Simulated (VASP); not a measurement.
Input of a VASP 6.6.1 run:

File INCAR:

```
  ALGO = Normal
  EDIFF = 1E-6
  ENCUT = 520
  GGA = PE
  ISIF = 2
  ISMEAR = 0
  IVDW = 12
  LASPH = True
  LCHARG = False
  LREAL = False
  LWAVE = False
  NBANDS = 35
  NELM = 100
  PREC = Accurate
  SIGMA = 0.02
```

File KPOINTS:

```
k-points
0
Gamma
  12 12 4
```

File POSCAR:

```
MoS2
1.0
    3.1807787854      0.0000000000      0.0000000000
   -1.5903893927      2.7546352319      0.0000000000
    0.0000000000      0.0000000000     12.0213229118
Mo S
2 4
Direct
    0.6666666667      0.3333333333      0.2497827750
    0.3333333333      0.6666666667      0.7502172250
    0.3333333333      0.6666666667      0.3792579737
    0.6666666667      0.3333333333      0.8796916104
    0.3333333333      0.6666666667      0.1203083896
    0.6666666667      0.3333333333      0.6207420263
```

Potentials or basis: VASP PAW PBE potentials, release 64 (Mo_sv, S).

Command:

```bash
$ cat potpaw_PBE.64/Mo_sv/POTCAR potpaw_PBE.64/S/POTCAR > POTCAR
$ mpirun -np 1 vasp_std > vasp.out
```

**Question.** Predict the pressure.

**Answer.** -2.0 GPa.

**Question.** What does it give for the band gap on the k mesh?

**Answer.** 0.76 eV (least direct gap 1.60 eV).

**Question.** What does it give for the largest force?

**Answer.** 0.045 eV/Å.

**Question.** Predict the dispersion energy per atom.

**Answer.** -0.431 eV.

Forces in eV/Å, atoms in the order of the input:
```
Mo   0.000  0.000  0.001
Mo   0.000  0.000 -0.001
S    0.000  0.000 -0.040
S    0.000  0.000 -0.045
S    0.000  0.000  0.045
S    0.000  0.000  0.040
```

Caveat: the cell differs from its parent crystal (biaxial strain in the a-b plane: +1.0 %). A k mesh can miss the band edges.

Cost: the PBE+D3(BJ) single point behind this (6 atoms in its input) needed 83 s (wall time) on one MPI rank of Intel Xeon 6975P-C (Granite Rapids). The host was shared with other jobs.
